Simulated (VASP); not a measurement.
Input of a VASP 6.6.1 run:

Contents of INCAR:

```
SYSTEM = Ba
ALGO = Normal ; EDIFF = 1E-7
ENCUT = 520 ; GGA = PE
ISIF = 2 ; ISMEAR = 0
LASPH = .TRUE. ; LCHARG = .FALSE.
LREAL = .FALSE. ; LWAVE = .FALSE.
NBANDS = 11 ; NELM = 60
PREC = Accurate ; SIGMA = 0.1
```

Contents of KPOINTS:

```
k-points
0
G
  12 12 12
  0 0 0
```

The input POSCAR:

```
Ba
1.0
   -2.5889038846      2.5889038846      2.5889038846
    2.5889038846     -2.5889038846      2.5889038846
    2.5889038846      2.5889038846     -2.5889038846
Ba
1
Direct
    0.0000000000      0.0000000000      0.0000000000
```

Potentials or basis: VASP PAW PBE potentials, release 64 (Ba_sv).

Launch:

```sh
$ cat potpaw_PBE.64/Ba_sv/POTCAR > POTCAR
$ mpirun -np 1 vasp_std > vasp.out
```

Q: Estimate the band gap on the k mesh.

A: Zero (bands 5 and 6 overlap by 0.86 eV).

Q: Estimate the pressure.

A: -0.7 GPa.

Caveat: the cell differs from its parent crystal (Sr replaced by Ba, lengths x 1.062, strained); spin-orbit coupling is left out, which moves the levels of the heavy elements.

Run time: the PBE single point behind this needed 23 s (wall time) on one MPI rank of Intel Xeon Platinum 8488C (Sapphire Rapids). The host was shared with other jobs.
